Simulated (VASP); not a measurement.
Write the native input for VASP 6.6.1 that does the following.

```yaml
Task: single point
Functional: r2SCAN
Potentials_or_basis: VASP PAW PBE potentials, release 64 (P)
Cutoff: 520 eV
k_mesh: 18 × 18 × 18
Occupations: gaussian, width 0.15 eV
Spin: no spin polarisation
Dipole_correction: no
Further_INCAR_settings: ALGO = Normal; EDIFF = 1e-06; NBANDS = 12
```

Crystal: P.

```xyz
2
Lattice="-1.6238 2.4146 1.8589 1.6238 -2.4146 1.8589 1.6238 2.4146 -1.8589" Properties=species:S:1:pos:R:3 pbc="T T T"
P     0.0000    3.6218    0.1982
P     1.6238   -1.2073    1.6607
```

This cell differs from its parent crystal: strain -0.040 along x and y, +0.000 along z.

The input as run:

POSCAR

```
P
1.0
   -1.6238496414      2.4145584358      1.8589441358
    1.6238496414     -2.4145584358      1.8589441358
    1.6238496414      2.4145584358     -1.8589441358
P
2
Direct
    0.8033091100      0.0533091100      0.7500000000
    0.1966908900      0.9466908900      0.2500000000
```

INCAR.step1

```
  ALGO = Normal
  EDIFF = 1E-4
  ENCUT = 520
  GGA = PE
  ISMEAR = 0
  LASPH = T
  LCHARG = F
  LREAL = F
  LWAVE = T
  NBANDS = 12
  NELM = 100
  PREC = Accurate
  SIGMA = 0.15
```

INCAR.step2

```
  ALGO = Normal
  EDIFF = 1E-6
  ENCUT = 520
  ISIF = 2
  ISMEAR = 0
  ISTART = 1
  LASPH = T
  LCHARG = F
  LMIXTAU = T
  LREAL = F
  LWAVE = F
  METAGGA = R2SCAN
  NBANDS = 12
  NELM = 100
  PREC = Accurate
  SIGMA = 0.15
```

KPOINTS

```
k-points
0
Gamma
  18 18 18
```

Potentials or basis: VASP PAW PBE potentials, release 64 (P).

Launch:

```console
$ cat potpaw_PBE.64/P/POTCAR > POTCAR
$ cp INCAR.step1 INCAR
$ mpirun -np 1 vasp_std > vasp.out
$ cp INCAR.step2 INCAR
$ mpirun -np 1 vasp_std > vasp.out
```

It gave:

```yaml
Pressure: 11.4 GPa
Largest_force: 0.554 eV/Å
Band_gap_on_the_k_mesh: zero (bands 5 and 6 overlap by 1.04 eV)
```

Caveat: the cell differs from its parent crystal (strain -0.040 along x and y, +0.000 along z); the stress differs along the axes, from 6 to 15 GPa; the PAW data sets were made with another functional, which shifts forces and pressure a little.

Run time: 14 min on 1 thread of Intel(R) Xeon(R) 6975P-C (Granite Rapids), with other jobs on the host, peak memory 0.34 GiB.
